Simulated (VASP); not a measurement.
Input of a VASP 6.6.1 run:

INCAR

```
  PREC = Accurate
  ENCUT = 500
  EDIFF = 1E-7
  ISMEAR = 0
  SIGMA = 0.02
  LREAL = False
  LASPH = True
  NELM = 120
  ALGO = Normal
  ISIF = 3
  LWAVE = False
  LCHARG = False
  GGA = PE
  IBRION = 2
  NSW = 100
  EDIFFG = -0.005
  GGA_COMPAT = False
  NELMIN = 4
```

The input KPOINTS:

```
Automatic mesh
0
Gamma
  6 6 6
```

File POSCAR:

```
CsCl
1.0
    4.1230000000      0.0000000000      0.0000000000
    0.0000000000      4.1230000000      0.0000000000
    0.0000000000      0.0000000000      4.1230000000
Cs Cl
1 1
Direct
    0.0000000000      0.0000000000      0.0000000000
    0.5000000000      0.5000000000      0.5000000000
```

Potentials or basis: VASP PAW PBE potentials, release 64 (Cs_sv, Cl).

Command:

```console
$ cat potpaw_PBE.64/Cs_sv/POTCAR potpaw_PBE.64/Cl/POTCAR > POTCAR
$ mpirun -np 1 vasp_std > vasp.out
```

(1) Predict the band gap on the k mesh.

(2) What does it give for the relaxed volume?

## Answers

(1) 5.00 eV, direct.

(2) 37.22 Å³/atom.

Caveat: spin-orbit coupling is left out, which moves the levels of the heavy elements.

The PBE cell relaxation behind this (2 atoms in its input) took 32 s of wall time on one MPI rank of Intel Xeon Platinum 8488C (Sapphire Rapids). The host was shared, so the time is rough.
